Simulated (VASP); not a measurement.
# ThTe2 (P4_2/mnm) in VASP: a series of runs

The runs below take ThTe2 through single point, relaxation of shape and atoms at fixed volume, with PBEsol.

All numbers are computed with VASP 6.6.1; they aren't measurements. Logs are shortened: lines on timing, memory, paths and dates and some standing lists are left out, and cuts for length are marked.

**1. The cell of the first run**

It takes space group P4_2/mnm (No. 136, tetragonal). Conventional cell: a = 7.715 Å, b = 7.715 Å, c = 4.969 Å, α = 90.00°, β = 90.00°, γ = 90.00°. Th (site symmetry mmm) has 6 Te at 3.27 to 3.33 Å within 4.3 Å. Within 4.3 Å of Te (site symmetry m2m) lie 3 Th at 3.27 to 3.33 Å and 1 Te at 4.26 Å.

**2. Single point, PBEsol**

INCAR

```
SYSTEM = ThTe2
ALGO = Normal
EDIFF = 1E-6
ENCUT = 520
GGA = PS
ISIF = 2
ISMEAR = 0
LASPH = .TRUE.
LCHARG = .FALSE.
LREAL = .FALSE.
LWAVE = .FALSE.
NBANDS = 33
NELM = 100
PREC = Accurate
SIGMA = 0.05
```

KPOINTS

```
k-points
0
G
  4 4 4
  0 0 0
```

POSCAR

```
ThTe2
1.0
    7.7152024956      0.0000000000      0.0000000000
    0.0000000000      7.7152024956      0.0000000000
    0.0000000000      0.0000000000      4.9686293846
Th Te
2 4
Direct
    0.0000000000      0.0000000000      0.0000000000
    0.5000000000      0.5000000000      0.5000000000
    0.3049600000      0.3049600000      0.0000000000
    0.8049600000      0.1950400000      0.5000000000
    0.1950400000      0.8049600000      0.5000000000
    0.6950400000      0.6950400000      0.0000000000
```

Potentials or basis: VASP PAW PBE potentials, release 64 (Th, Te).

Launch:

```
$ cat potpaw_PBE.64/Th/POTCAR potpaw_PBE.64/Te/POTCAR > POTCAR
$ mpirun -np 1 vasp_std > vasp.out
```

OUTCAR:

```text
SYSTEM = ThTe2
   EDIFF = 1E-6
   ENCUT = 520
   GGA = PS
   ISIF = 2
   ISMEAR = 0
   LASPH = .TRUE.
   LREAL = .FALSE.
   NELM = 100
   PREC = Accurate

 ion  position               nearest neighbor table
   1  0.000  0.000  0.000-   4 3.27   5 3.27   4 3.27   5 3.27   3 3.33   6 3.33
   2  0.500  0.500  0.500-   3 3.27   6 3.27   3 3.27   6 3.27   5 3.33   4 3.33
   3  0.305  0.305  0.000-   2 3.27   2 3.27   1 3.33
   4  0.805  0.195  0.500-   1 3.27   1 3.27   2 3.33
   5  0.195  0.805  0.500-   1 3.27   1 3.27   2 3.33
   6  0.695  0.695  0.000-   2 3.27   2 3.27   1 3.33

  LATTYP: Found a simple tetragonal cell.
 ALAT       =     7.7152024956
 C/A-ratio  =     0.6440050520

  Lattice vectors:

 A1 = (   7.7152024956,   0.0000000000,   0.0000000000)
 A2 = (   0.0000000000,   7.7152024956,   0.0000000000)
 A3 = (   0.0000000000,   0.0000000000,   4.9686293846)

Analysis of symmetry for initial positions (statically):
=====================================================================
 Subroutine PRICEL returns:
 Original cell was already a primitive cell.

 Routine SETGRP: Setting up the symmetry group for a
 simple tetragonal supercell.

 Subroutine GETGRP returns: Found 16 space group operations
 (whereof  8 operations were pure point group operations)
 out of a pool of 16 trial point group operations.

The static configuration has the point symmetry D_2h.
 The point group associated with its full space group is D_4h.

Analysis of symmetry for dynamics (positions and initial velocities):
=====================================================================
 Subroutine PRICEL returns:
 Original cell was already a primitive cell.

 Routine SETGRP: Setting up the symmetry group for a
 simple tetragonal supercell.

 Subroutine GETGRP returns: Found 16 space group operations
 (whereof  8 operations were pure point group operations)
 out of a pool of 16 trial point group operations.

The dynamic configuration has the point symmetry D_2h.
 The point group associated with its full space group is D_4h.

 Subroutine INISYM returns: Found 16 space group operations
 (whereof  8 operations are pure point group operations),
 and found     1 'primitive' translations

----------------------------------------------------------------------------------------

                                     Primitive cell

  volume of cell :     295.7544

  direct lattice vectors                    reciprocal lattice vectors
     7.715202496  0.000000000  0.000000000     0.129614226  0.000000000  0.000000000
     0.000000000  7.715202496  0.000000000     0.000000000  0.129614226  0.000000000
     0.000000000  0.000000000  4.968629385     0.000000000  0.000000000  0.201262747

  length of vectors
     7.715202496  7.715202496  4.968629385     0.129614226  0.129614226  0.201262747

  position of ions in fractional coordinates (direct lattice)
     0.000000000  0.000000000  0.000000000
     0.500000000  0.500000000  0.500000000
     0.304960000  0.304960000  0.000000000
     0.804960000  0.195040000  0.500000000
     0.195040000  0.804960000  0.500000000
     0.695040000  0.695040000  0.000000000

  ion indices of the primitive-cell ions
   primitive index   ion index
                 1           1
                 2           2
                 3           3
                 4           4
                 5           5
                 6           6

----------------------------------------------------------------------------------------

 KPOINTS: k-points

Automatic generation of k-mesh.
 Grid dimensions read from file:
 generate k-points for:    4    4    4

 Generating k-lattice:

  Cartesian coordinates                     Fractional coordinates (reciprocal lattice)
     0.032403557  0.000000000  0.000000000     0.250000000  0.000000000  0.000000000
     0.000000000  0.032403557  0.000000000     0.000000000  0.250000000  0.000000000
     0.000000000  0.000000000  0.050315687     0.000000000  0.000000000  0.250000000

  Length of vectors
     0.032403557  0.032403557  0.050315687

  Shift w.r.t. Gamma in fractional coordinates (k-lattice)
     0.000000000  0.000000000  0.000000000

 Subroutine IBZKPT returns following result:
 ===========================================

 Found     18 irreducible k-points:

 Following reciprocal coordinates:
            Coordinates               Weight
  0.000000  0.000000  0.000000      1.000000
  0.250000  0.000000  0.000000      4.000000
  0.500000  0.000000  0.000000      2.000000
  0.250000  0.250000  0.000000      4.000000
  0.500000  0.250000  0.000000      4.000000
  0.500000  0.500000  0.000000      1.000000
[... 10 lines left out ...]
  0.500000  0.250000  0.500000      4.000000
  0.500000  0.500000  0.500000      1.000000
   k-points           NKPTS =     18   k-points in BZ     NKDIM =     18   number of bands    NBANDS=     33
   number of dos      NEDOS =    301   number of ions     NIONS =      6
   total plane-waves  NPLWV = 144000
   dimension x,y,z NGX =    60 NGY =   60 NGZ =   40
   dimension x,y,z NGXF=   120 NGYF=  120 NGZF=   80
   ions per type =               2   4
   NGX,Y,Z   is equivalent  to a cutoff of  12.93, 12.93, 13.38 a.u.
   NGXF,Y,Z  is equivalent  to a cutoff of  25.86, 25.86, 26.77 a.u.
 SYSTEM =  ThTe2
   PREC   = accura    normal or accurate (medium, high low for compatibility)
   ISTART =      0    job   : 0-new  1-cont  2-samecut
   ICHARG =      2    charge: 1-file 2-atom 10-const
   ISPIN  =      1    spin polarized calculation?
   LNONCOLLINEAR =      F non collinear calculations
   LSORBIT =      F    spin-orbit coupling
   LASPH  =      T    aspherical Exc in radial PAW
   ENCUT  =  520.0 eV  38.22 Ry    6.18 a.u.  14.35 14.35  9.24*2*pi/ulx,y,z
   NELM   =    100;   NELMIN=  2; NELMDL= -5     # of ELM steps
   EDIFF  = 0.1E-05   stopping-criterion for ELM
   LREAL  =      F    real-space projection
   EDIFFG = 0.1E-04   stopping-criterion for IOM
   NSW    =      0    number of steps for IOM
   IBRION =     -1    ionic relax: 0-MD 1-quasi-New 2-CG
   NFREE  =      0    steps in history (QN), initial steepest desc. (CG)
   ISIF   =      2    stress and relaxation
   ISYM   =      2    0-nonsym 1-usesym 2-fastsym
   POTIM  = 0.5000    time-step for ionic-motion
   TEBEG  =    0.0;   TEEND  =   0.0 temperature during run
   PSTRESS=    0.0 pullay stress
   NELECT =      48.0000    total number of electrons
   NUPDOWN=      -1.0000    fix difference up-down
   EMIN   =  10.00;   EMAX   =-10.00  energy-range for DOS
[... 5 lines left out ...]
     AMIX     =   0.40;   BMIX     =  1.00
     AMIX_MAG =   1.60;   BMIX_MAG =  1.00
  volume/ion in A,a.u.               =      49.29       332.64
  Fermi-wavevector in a.u.,A,eV,Ry     =   0.892986  1.687500 10.849621  0.797425
  Thomas-Fermi vector in A             =   2.015006
   LORBIT       =      0    0 simple, 1 ext, 2 COOP (PROOUT), +10 PAW based schemes
   GGA     = PS    functional components
   LHFCALC =     F    Hartree Fock is set to
   AEXX    =    0.0000 exact exchange contribution
   IVDW    =     0    specifies the selected vdW correction
   LEPSILON=     F    determine dielectric tensor
   LRPA    =     F    only Hartree local field effects (RPA)
 non-spin polarized calculation
 Gauss-broadening in eV      SIGMA  =   0.05
  energy-cutoff  :      520.00
  volume of cell :      295.75
 maximum number of plane-waves:      7996
 NGX is ok and might be reduce to    60
   NGX = 29   NGY = 29   NGZ = 19

 number of electron      47.9999999 magnetization

 Free energy of the ion-electron system (eV)
  ---------------------------------------------------
  ext. energy  EPLUGINS =         0.00000000
  ---------------------------------------------------
  free energy    TOTEN  =       -34.83371514 eV

  energy without entropy =      -34.83371514  energy(sigma->0) =      -34.83371514

 E-fermi :   2.8254     XC(G=0):  -7.9193

 val. band max:        2.6069763231   @ k =   0.0000   0.0000   0.0000
 cond. band min:       3.2775098101   @ k =   0.0000   0.0000   0.0000
 fundamental gap:      0.6705334871
 Fermi energy:         2.8253756500

 k-point     1 :       0.0000    0.0000    0.0000
  band No.  band energies     occupation
      1     -38.0195      2.00000
      2     -38.0193      2.00000
      3     -15.8292      2.00000
      4     -15.8292      2.00000
      5     -15.7781      2.00000
      6     -15.7781      2.00000
[... 25 lines left out ...]
     32       4.0630      0.00000
     33       4.0658      0.00000

 k-point     2 :       0.2500    0.0000    0.0000
  band No.  band energies     occupation
      1     -38.0195      2.00000
      2     -38.0193      2.00000
      3     -15.8260      2.00000
      4     -15.8259      2.00000
      5     -15.7815      2.00000
      6     -15.7814      2.00000
[... 25 lines left out ...]
     32       4.0522      0.00000
     33       4.0920      0.00000

 k-point     3 :       0.5000    0.0000    0.0000
  band No.  band energies     occupation
      1     -38.0194      2.00000
      2     -38.0194      2.00000
      3     -15.8222      2.00000
      4     -15.8222      2.00000
      5     -15.7854      2.00000
      6     -15.7854      2.00000
[... 25 lines left out ...]
     32       4.0332      0.00000
     33       4.0526      0.00000

 k-point     4 :       0.2500    0.2500    0.0000
  band No.  band energies     occupation
      1     -38.0194      2.00000
      2     -38.0193      2.00000
      3     -15.8297      2.00000
      4     -15.8222      2.00000
      5     -15.7854      2.00000
      6     -15.7777      2.00000
[... 457 lines left out ...]
     32       4.0099      0.00000
     33       4.0970      0.00000

 k-point    17 :       0.5000    0.2500    0.5000
  band No.  band energies     occupation
      1     -38.0185      2.00000
      2     -38.0185      2.00000
      3     -15.8619      2.00000
      4     -15.8619      2.00000
      5     -15.7938      2.00000
      6     -15.7938      2.00000
[... 25 lines left out ...]
     32       3.9888      0.00000
     33       4.0610      0.00000

 k-point    18 :       0.5000    0.5000    0.5000
  band No.  band energies     occupation
      1     -38.0185      2.00000
      2     -38.0185      2.00000
      3     -15.8603      2.00000
      4     -15.8603      2.00000
      5     -15.7939      2.00000
      6     -15.7939      2.00000
[... 25 lines left out ...]
     32       4.0025      0.00000
     33       4.0409      0.00000

------------------------ aborting loop because EDIFF is reached ----------------------------------------

  FORCE on cell =-STRESS in cart. coord.  units (eV):
  Direction    XX          YY          ZZ          XY          YZ          ZX
  --------------------------------------------------------------------------------------
  -------------------------------------------------------------------------------------
  Total      -10.9357251    -10.9357251    -14.3124957     -0.0000000      0.0000000      0.0000000
  in kB      -59.2416171    -59.2416171    -77.5344464     -0.0000000      0.0000000      0.0000000
  external PRESSURE =     -65.3392269 kB  Pullay stress =       0.0000000 kB

 VOLUME and BASIS-vectors are now :
 -----------------------------------------------------------------------------
  energy-cutoff  :      520.00
  volume of cell :      295.75
      direct lattice vectors                 reciprocal lattice vectors
     7.715202496  0.000000000  0.000000000     0.129614226  0.000000000  0.000000000
     0.000000000  7.715202496  0.000000000     0.000000000  0.129614226  0.000000000
     0.000000000  0.000000000  4.968629385     0.000000000  0.000000000  0.201262747

 POSITION                                       TOTAL-FORCE (eV/Angst)
 -----------------------------------------------------------------------------------
      0.00000      0.00000      0.00000         0.000000      0.000000      0.000000
      3.85760      3.85760      2.48431         0.000000      0.000000      0.000000
      2.35283      2.35283      0.00000         0.206765      0.206765      0.000000
      6.21043      1.50477      2.48431         0.206765     -0.206765      0.000000
      1.50477      6.21043      2.48431        -0.206765      0.206765      0.000000
      5.36237      5.36237      0.00000        -0.206765     -0.206765     -0.000000
 -----------------------------------------------------------------------------------
    total drift:                               -0.000000      0.000000     -0.000000

  FREE ENERGIE OF THE ION-ELECTRON SYSTEM (eV)
  ---------------------------------------------------
  free  energy   TOTEN  =       -34.8337151369 eV

  energy  without entropy=      -34.8337151369  energy(sigma->0) =      -34.83371514
```

Wall time 1.9 min (1 thread of Intel Xeon 6975P-C (Granite Rapids), shared host); peak memory 0.47 GiB.

What came out:

```
Free energy            : -34.8337 eV
Pressure               : -6.5 GPa
Largest force          : 0.292 eV/Å
Band gap on the k mesh : 0.67 eV
```

Forces on the atoms (eV/Å):
```
Th   0.000  0.000  0.000
Th   0.000  0.000  0.000
Te   0.207  0.207  0.000
Te   0.207 -0.207  0.000
Te  -0.207  0.207  0.000
Te  -0.207 -0.207  0.000
```

Caveat: the cell stands under tension; the PAW data sets were made with another functional, which shifts forces and pressure a little; spin-orbit coupling is left out, which moves the levels of the heavy elements.

**3. Single point, PBEsol**

This run uses another cell than the first one, of 40.84 Å³/atom.

INCAR

```
  ALGO = Normal
  EDIFF = 1E-6
  ENCUT = 520
  GGA = PS
  ISIF = 2
  ISMEAR = 0
  LASPH = T
  LCHARG = T
  LELF = T
  LREAL = F
  LVHAR = T
  LWAVE = F
  NBANDS = 33
  NELM = 100
  PREC = Accurate
  SIGMA = 0.05
```

KPOINTS

```
k-points
0
Gamma
  4 4 6
```

POSCAR

```
ThTe2
1.0
    7.2818267079      0.0000000000      0.0000000000
    0.0000000000      7.2818267079      0.0000000000
    0.0000000000      0.0000000000      4.6208873347
Th Te
2 4
Direct
    0.0000000000      0.0000000000      0.0000000000
    0.5000000000      0.5000000000      0.5000000000
    0.3015559314      0.3015559314      0.0000000000
    0.8015559314      0.1984440686      0.5000000000
    0.1984440686      0.8015559314      0.5000000000
    0.6984440686      0.6984440686      0.0000000000
```

Potentials or basis: VASP PAW PBE potentials, release 64 (Th, Te).

Launch:

```
$ cat potpaw_PBE.64/Th/POTCAR potpaw_PBE.64/Te/POTCAR > POTCAR
$ mpirun -np 1 vasp_std > vasp.out
```

It took 2.2 min on 1 thread of Intel Xeon 6975P-C (Granite Rapids), shared host; peak memory 0.42 GiB.

Results (log left out):

```
Free energy            : -36.0731 eV
Pressure               : -0.1 GPa
Band gap on the k mesh : 0.48 eV
```

Forces in eV/Å, atoms in the order of the input:
```
Th   0.000  0.000  0.000
Th   0.000  0.000  0.000
Te  -0.002 -0.002  0.000
Te  -0.002  0.002  0.000
Te   0.002 -0.002  0.000
Te   0.002  0.002  0.000
```

Stress tensor (GPa, compression positive):
```
-0.09  0.00  0.00
 0.00 -0.09  0.00
 0.00  0.00 -0.22
```

Levels at points of the mesh, in eV from the valence-band top:
```tsv
k point	band 22	band 23	band 24	band 25	band 26	band 27
(0.00, 0.00, 0.00)	-0.95	-0.95	0.00	0.48	0.88	1.44
(0.50, 0.00, 0.00)	-1.42	-0.85	-0.85	1.05	1.05	1.71
(0.50, 0.50, 0.00)	-1.25	-1.24	-1.24	0.72	0.72	1.56
(0.00, 0.00, 0.50)	-1.91	-1.08	-1.08	1.48	1.48	1.52
(0.50, 0.00, 0.50)	-1.75	-1.19	-1.19	0.82	0.82	1.56
(0.50, 0.50, 0.50)	-1.27	-0.71	-0.71	1.25	1.25	1.48
```

Caveat: the PAW data sets were made with another functional, which shifts forces and pressure a little; spin-orbit coupling is left out, which moves the levels of the heavy elements.

(Part 1 of 2 ends here.)
